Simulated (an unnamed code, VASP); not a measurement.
**SiC: VASP beside the unnamed code**

The input POSCAR:

```
SiC
1.0
    3.0760000000      0.0000000000      0.0000000000
   -1.5380000000      2.6638941420      0.0000000000
    0.0000000000      0.0000000000      5.0480000000
Si C
2 2
Direct
    0.3333333333      0.6666666667      0.0000000000
    0.6666666667      0.3333333333      0.5000000000
    0.3333333333      0.6666666667      0.3850000000
    0.6666666667      0.3333333333      0.8850000000
```

The input INCAR.step1:

```
PREC = Accurate
ENCUT = 660
ISMEAR = 0
SIGMA = 0.01
LREAL = F
LASPH = T
NELM = 120
GGA = PE
ALGO = Normal
EDIFF = 1E-5
LWAVE = T
LCHARG = F
GGA_COMPAT = F
IBRION = 2
ISIF = 3
EDIFFG = -0.005
NELMIN = 4
NSW = 100
```

Contents of INCAR.step2:

```
PREC = Accurate
ENCUT = 660
EDIFF = 1E-7
ISMEAR = 0
SIGMA = 0.01
LREAL = F
LASPH = T
NELM = 120
ALGO = Normal
ISIF = 3
LWAVE = F
LCHARG = F
METAGGA = R2SCAN
LMIXTAU = T
IBRION = 2
NSW = 100
EDIFFG = -0.003
ISTART = 1
GGA_COMPAT = F
NELMIN = 4
```

KPOINTS

```
Automatic mesh
0
Gamma
  14 14 8
```

Input for the unnamed code:

```yaml
crystal:
  lattice:
    - [3.076, 0.0, 0.0]
    - [-1.538, 2.663894142, 0.0]
    - [0.0, 0.0, 5.048]
  atoms:
    - { symbol: Si, position: [0.3333333333, 0.6666666667, 0.0] }
    - { symbol: Si, position: [0.6666666667, 0.3333333333, 0.5] }
    - { symbol: C, position: [0.3333333333, 0.6666666667, 0.385] }
    - { symbol: C, position: [0.6666666667, 0.3333333333, 0.885] }
scf:
  occupations: { method: fixed }
output:
  forces: true
  stress: true
  eigenvalues: true
  write_density: true
  write_potential: true
  elf: true
  volumetric_format: npy
kpoints:
  mp_grid: { grid: [14, 14, 8] }
hamiltonian:
  xc: r2scan
relax:
  f_tol: 0.003
  max_steps: 80
  cell: { stress_tol: 0.03 }
```

Alike in both runs: task relaxation of cell and atoms; functional r2SCAN; k mesh 14 × 14 × 8; no spin polarisation.

|  | VASP | unnamed code |
| --- | --- | --- |
| version | VASP 6.6.1 | unnamed code |
| potentials or method | VASP PAW PBE potentials, release 64 (Si, C) | scalar-relativistic, plane waves, PAW |
| plane-wave cutoff (eV) | 660 | 500 |
| occupations | gaussian, width 0.01 eV | fixed |
| valence electrons in the cell | 16 | 16 |

The unnamed code gave:

* gap on the k mesh at the Fermi level, each at its own relaxed structure (eV): 2.74
* relaxed volume (Å³/atom): 10.34
* relaxed length of the cell vector where the two differ most in proportion (Å): 3.075

Estimate VASP's values.

gap on the k mesh at the Fermi level, each at its own relaxed structure (eV): 2.74; relaxed volume (Å³/atom): 10.32; relaxed length of the cell vector where the two differ most in proportion (Å): 3.073.

VASP's potentials were made for PBE, not for r2SCAN.

Run times:

|  | VASP | unnamed code |
| --- | --- | --- |
| wall time | not given | 54 s |
| run on | 1 core | 4 threads |
| processor | Intel Xeon 8259CL | Intel Xeon Platinum 8488C (Sapphire Rapids) |
| launch command | `mpirun -np 1 vasp_std > vasp.out` | `dft run input.yaml --threads 4 --pin off --max-ram 16384MiB --backend cpu --events-out ev --progress --plain --runs-dir out` |

Each time is that of a single run on a host shared with other jobs, which can slow it. The unnamed code's time covers its whole relaxation, of 7 steps. The unnamed code was a development build. These times show the scale of the cost.
